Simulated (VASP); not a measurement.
Crystal: LiZn2.

```
Li Zn
1.0
    -1.80286    1.80286    6.26848
     1.80286   -1.80286    6.26848
     1.80286    1.80286   -6.26848
Li Zn
2 4
Direct
  0.00000 0.00000 0.00000
  0.75000 0.25000 0.50000
  0.41650 0.41650 0.00000
  0.16650 0.66650 0.50000
  0.33350 0.83350 0.50000
  0.58350 0.58350 0.00000
```

```yaml
Program: VASP 6.6.1
Task: relaxation of cell and atoms
Functional: PBE
Potentials_or_basis: VASP PAW PBE potentials, release 64 (Li_sv, Zn)
Cutoff: 600 eV
k_mesh: 6 × 6 × 6
Occupations: gaussian, width 0.1 eV
Spin: no spin polarisation
```

At the start: pressure 33.8 GPa; volume 13.58 Å³/atom.

**Question.** How do energy, volume and symmetry change on relaxing?

**Answer.** Over 17 steps the energy falls by 578.4 meV/atom and the volume is 17.10 Å³/atom (+25.9 %); space group I4_1/amd (No. 141, to 0.1 Å) before and after.

The path:
```
step  energy change (eV)  largest force (eV/Å)  pressure (GPa)  volume (Å³)
   1              0.0000                0.0741           33.83        81.50
   2             -3.0571                0.5873           -0.48       119.93
   3             -3.0582                0.5989            0.08       118.27
   4             -3.0584                0.5931           -0.21       119.10
   5             -3.1113                0.2825           -0.53       119.26
   6             -3.1295                0.0483           -0.71       119.41
   7             -3.1852                0.0528           -0.61       117.69
   8             -3.3711                0.2169           -0.63       112.31
   9             -3.3751                0.8760           -0.04       100.65
  10             -3.4217                0.5795           -0.42       105.66
  11             -3.4272                0.4270           -0.59       109.01
  12             -3.4322                0.5078           -0.49       107.48
  13             -3.4672                0.0412           -0.52       104.26
  14             -3.4672                0.0396           -0.51       104.26
  15             -3.4694                0.0426            0.11       102.62
  16             -3.4695                0.0423            0.05       102.81
  17             -3.4702                0.0064            0.04       102.59
```

Final structure:
```
Li Zn
1.0
    -1.74840    1.74840    8.39005
     1.74840   -1.74840    8.39005
     1.74840    1.74840   -8.39005
Li Zn
2 4
Direct
  0.00000 0.00000 0.00000
  0.75000 0.25000 0.50000
  0.42655 0.42655 0.00000
  0.17655 0.67655 0.50000
  0.32345 0.82345 0.50000
  0.57345 0.57345 0.00000
```

Caveat: the cutoff is under 1.25 times the usual one of these potentials, so pressure, stress and relaxed cells hold a basis-set (Pulay) error; the volume moved by over 15 % at a fixed basis, so the end points are rough.

The PBE cell relaxation behind this (6 atoms in its input) took 41 min of wall time on one MPI rank of Intel Xeon Platinum 8488C (Sapphire Rapids). Launch command: `mpirun -np 1 vasp_std > vasp.out`. The host was shared with other jobs.
